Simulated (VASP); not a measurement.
NaW: single point with PBE

The system is NaW.

```
Na W
1.0
     0.00000    3.16145    3.16145
     3.16145    0.00000    3.16145
     3.16145    3.16145    0.00000
Na W
1 1
Direct
  0.00000 0.00000 0.00000
  0.25000 0.25000 0.25000
```

```json
{"Program": "VASP 6.6.1", "Task": "single point", "Functional": "PBE", "Potentials or basis": "VASP PAW PBE potentials, release 64 (Na_pv, W_sv)", "Cutoff": "400 eV", "k mesh": "16 × 16 × 16", "Occupations": "gaussian, width 0.1 eV", "Spin": "no spin polarisation", "Dipole correction": "no", "k mesh for the DOS": "24 × 24 × 24", "Occupations for the DOS": "tetrahedron", "Further INCAR settings": "ALGO = Normal; EDIFF = 1e-06"}
```

```
Valence electrons inside the program's atomic spheres : Na 6.18; W 11.66
```

Levels at points of the mesh, in eV from the Fermi level:
```
           k point  band 7  band 8  band 9  band 10  band 11  band 12  band 13  band 14
(0.00, 0.00, 0.00)  -23.39   -4.16   -0.26    -0.26    -0.26     0.16     0.16     7.23
(0.50, 0.00, 0.00)  -23.39   -2.20   -0.27    -0.27     0.07     0.48     0.48     0.54
(0.50, 0.50, 0.00)  -23.39   -1.51   -0.83     0.40     0.54     0.54     0.55     0.83
```

Wall time 3.2 min on 1 thread of Intel Xeon 8481C, on a shared host, peak memory 0.37 GiB.

Caveat: spin-orbit coupling is left out, which moves the levels of the heavy elements.
